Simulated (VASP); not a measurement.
Cd: single point with PBE

Crystal: Cd.

```
Cd
1.0
     2.83396    0.00000    0.00000
    -1.41698    2.45428    0.00000
     0.00000    0.00000    6.34592
Cd
2
Direct
  0.33333 0.66667 0.25000
  0.66667 0.33333 0.75000
```

This cell differs from its parent crystal: biaxial strain in the a-b plane: -6.0 %, then relaxed in part.

| Item | Value |
| --- | --- |
| Program | VASP 6.6.1 |
| Task | single point |
| Functional | PBE |
| Potentials or basis | VASP PAW PBE potentials, release 64 (Cd_sv_GW) |
| Cutoff | 630 eV |
| k mesh | 21 × 21 × 10 |
| Occupations | gaussian, width 0.1 eV |
| Spin | no spin polarisation |

```
Pressure               : 6.3 GPa
Band gap on the k mesh : zero (bands 20 and 21 overlap by 5.23 eV)
```

Stress tensor (GPa, compression positive):
```
 9.52  0.00  0.00
 0.00  9.52  0.00
 0.00  0.00 -0.25
```

Levels at points of the mesh, in eV from the Fermi level:
```csv
k point,band 16,band 17,band 18,band 19,band 20,band 21,band 22,band 23,band 24,band 25
"(0.00, 0.00, 0.00)",-8.54,-8.54,-8.46,-8.46,-4.66,-3.32,6.37,10.92,14.91,15.61
"(0.00, 0.00, 0.50)",-8.50,-8.50,-8.50,-7.42,-7.42,1.33,1.33,15.11,15.11,16.86
```

It took 6.5 min on 1 thread of Intel(R) Xeon(R) Platinum 8259CL CPU @ 2.50GHz (Skylake/Cascade Lake) (shared host), peak memory 0.52 GiB.

Caveat: the cell differs from its parent crystal (biaxial strain in the a-b plane: -6.0 %, then relaxed in part); the stress differs along the axes, from -0 to 10 GPa.
